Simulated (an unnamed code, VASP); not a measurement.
# One calculation of Se, two programs

```
Se
1.0
     4.36620    0.00000    0.00000
    -2.18310    3.78124    0.00000
     0.00000    0.00000    4.95360
Se
3
Direct
  0.22540 0.00000 0.33333
  0.00000 0.22540 0.66667
  0.77460 0.77460 0.00000
```

Alike in both runs: task relaxation of cell and atoms; functional LDA; k mesh 9 × 9 × 7; occupations fermi-dirac, width 0.05 eV; no spin polarisation.

```csv
,VASP,unnamed code
version,VASP 6.6.1,unnamed code
potentials or method,"VASP PAW LDA potentials, release 64 (Se)","PAW with the unnamed code's default frozen-core files, scalar-relativistic"
plane-wave cutoff (eV),600,420
valence electrons in the cell,18,48
```

|  | VASP | unnamed code | unnamed code less VASP |
| --- | --- | --- | --- |
| relaxed volume (Å³/atom) | 23.05 | 23.04 | -0.010 |
| relaxed length of the cell vector where the two differ most in proportion (Å) | 5.127 | 5.119 | -0.0080 |

LDA's correlation is that of Perdew and Zunger in VASP and of Perdew and Wang (1992) in the unnamed code. VASP's potentials hold 18 valence electrons a cell and the unnamed code's 48, so a difference there can come from the potentials and not from the codes.

Noted on VASP's run: the volume moved by over 15 %.

Cost of the runs:

- unnamed code: 94 s of wall time on 1 thread of an Arm Neoverse V1, started by `dft run input.yaml --threads 1 --pin off --max-ram 3072MiB --backend cpu --events-out ev --progress --plain --runs-dir out`.

Each time is that of a single run on a host shared with other jobs, which can slow it. The unnamed code's time covers its whole relaxation, of 8 steps. The unnamed code was a development build.
